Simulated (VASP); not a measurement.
Input of a VASP 6.6.1 run:

The input INCAR:

```
PREC     = Accurate       # precision mode
ENCUT    = 520            # plane-wave cutoff, eV
EDIFF    = 1E-7           # SCF threshold, eV
ISMEAR   = 0              # smearing method
SIGMA    = 0.1            # smearing width, eV
LREAL    = F              # projectors in reciprocal space
LASPH    = T              # aspherical terms in the spheres
NELM     = 150            # most SCF steps
ALGO     = Normal         # electronic algorithm
ISIF     = 2              # what is computed and relaxed
LWAVE    = F              # write WAVECAR
LCHARG   = F              # write CHGCAR
ISPIN    = 2              # spin polarisation
MAGMOM   = 0 0 0 0 0 1    # initial moments
LORBIT   = 11             # projections on sites
GGA      = PE             # functional
NBANDS   = 46             # bands
```

File KPOINTS:

```
regular mesh
0
Gamma
  4 4 4
```

Contents of POSCAR:

```
Zn5O
1.0
    5.0262401300      0.0000000000      0.0000000000
    0.0000000000      5.0262401300      0.0000000000
    0.0000000000      0.0000000000      3.9093016500
Zn O
5 1
Direct
    0.2803080000      0.2803080000      0.5000000000
    0.7196920000      0.7196920000      0.5000000000
    0.2803080000      0.7196920000      0.5000000000
    0.7196920000      0.2803080000      0.5000000000
    0.0000000000      0.0000000000      0.5000000000
    0.5000000000      0.5000000000      0.0000000000
```

Potentials or basis: VASP PAW PBE potentials, release 64 (Zn, O).

The run is started by

```console
$ cat potpaw_PBE.64/Zn/POTCAR potpaw_PBE.64/O/POTCAR > POTCAR
$ mpirun -np 1 vasp_std > vasp.out
```

Question: Estimate the largest force.

Answer: 2.634 eV/Å.

Question: Estimate the band gap on the k mesh.

Answer: Zero (filled and empty bands overlap).

Question: Predict the net moment.

Answer: 0.00 μB per cell.

Forces on the atoms (eV/Å):
```
Zn   1.863  1.863  0.000
Zn  -1.863 -1.863  0.000
Zn   1.863 -1.863  0.000
Zn  -1.863  1.863  0.000
Zn   0.000  0.000  0.000
O    0.000  0.000  0.000
```

Caveat: the k points lie up to 0.40 Å⁻¹ apart, too coarse for converged energies and pressures of a metal; forces of over 1 eV/Å act on the atoms, so gaps and moduli don't describe the material at rest.

Cost: the PBE single point behind this (6 atoms in its input) took 4.2 min on one MPI rank of Intel Xeon 8481C. The host was shared with other jobs.
